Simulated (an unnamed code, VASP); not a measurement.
**VN2: VASP beside the unnamed code**

File INCAR:

```
SYSTEM = VN2
ALGO = Normal
EDIFF = 1E-6
EDIFFG = -0.005
ENCUT = 600
GGA = PS
IBRION = 2
ISIF = 3
ISMEAR = 0
LASPH = .True.
LCHARG = .False.
LREAL = .False.
LWAVE = .False.
NELM = 60
NSW = 100
PREC = Accurate
SIGMA = 0.1
```

Contents of KPOINTS:

```
k-points
0
Gamma
  6 6 6
  0 0 0
```

Contents of POSCAR:

```
VN2
1.0
   -2.1507500000      2.1507500000      2.4913500000
    2.1507500000     -2.1507500000      2.4913500000
    2.1507500000      2.1507500000     -2.4913500000
V N
2 4
Direct
    0.2422886566      0.2629714733     -0.0189876134
    0.7734651845      0.7089908518      0.0213792560
    0.1581823301      0.6678367006      0.7709041249
    0.5938544529      0.8632981274      0.4699136133
    0.8961503189      0.3653022884      0.2395390711
    0.3455760203      0.0636080829      0.5234175542
```

Input for the unnamed code:

```yaml
crystal:
  lattice:
    - [-2.15075, 2.15075, 2.49135]
    - [2.15075, -2.15075, 2.49135]
    - [2.15075, 2.15075, -2.49135]
  atoms:
    - { symbol: V, position: [0.2422886566, 0.2629714733, -0.0189876134] }
    - { symbol: V, position: [0.7734651845, 0.7089908518, 0.021379256] }
    - { symbol: "N", position: [0.1581823301, 0.6678367006, 0.7709041249] }
    - { symbol: "N", position: [0.5938544529, 0.8632981274, 0.4699136133] }
    - { symbol: "N", position: [0.8961503189, 0.3653022884, 0.2395390711] }
    - { symbol: "N", position: [0.3455760203, 0.0636080829, 0.5234175542] }
basis:
  ecutwfc: 420
kpoints:
  mp_grid: { grid: [6, 6, 6] }
hamiltonian:
  xc: pbesol
scf:
  occupations: { method: gaussian, width: 0.1 }
output:
  forces: true
  stress: true
  eigenvalues: true
relax:
  adjacent_minimum: "off"
  f_tol: 0.005
  max_steps: 100
  cell: { stress_tol: 0.05 }
```

Alike in both runs: task relaxation of cell and atoms; functional PBEsol; k mesh 6 × 6 × 6; occupations gaussian, width 0.1 eV; no spin polarisation.

|  | VASP | unnamed code |
| --- | --- | --- |
| version | VASP 6.6.1 | unnamed code |
| potentials or method | VASP PAW PBE potentials, release 64 (V_sv, N), cutoff 600 eV | scalar-relativistic, plane waves, PAW |
| valence electrons in the cell | 46 | 46 |

```tsv
	VASP	unnamed code	unnamed code less VASP
gap on the k mesh at the Fermi level, each at its own relaxed structure (eV)	none	none	-
relaxed volume (Å³/atom)	7.44	7.43	-0.007
relaxed length of the cell vector where the two differ most (Å)	3.890	3.888	-0.0013
```

VASP's potentials were made for PBE, not for PBEsol. A gap of «none» marks a metal or a gap that the smearing closes.

Cost of the runs:

|  | VASP | unnamed code |
| --- | --- | --- |
| wall time | not given | 5.9 min |
| run on | 1 core | 1 thread |
| processor | AMD EPYC 9R45 (Zen 5) | Intel Xeon at 2.5 GHz (Skylake/Cascade Lake) |
| launch command | `mpirun -np 1 vasp_std > vasp.out` | `dft run input.yaml --threads 1 --pin off --max-ram 2560MiB --backend cpu --events-out ev --progress --plain --runs-dir out` |

Each time is that of a single run on a shared host, so it is rough. The unnamed code's time covers its whole relaxation, of 10 steps. The unnamed code was a development build.
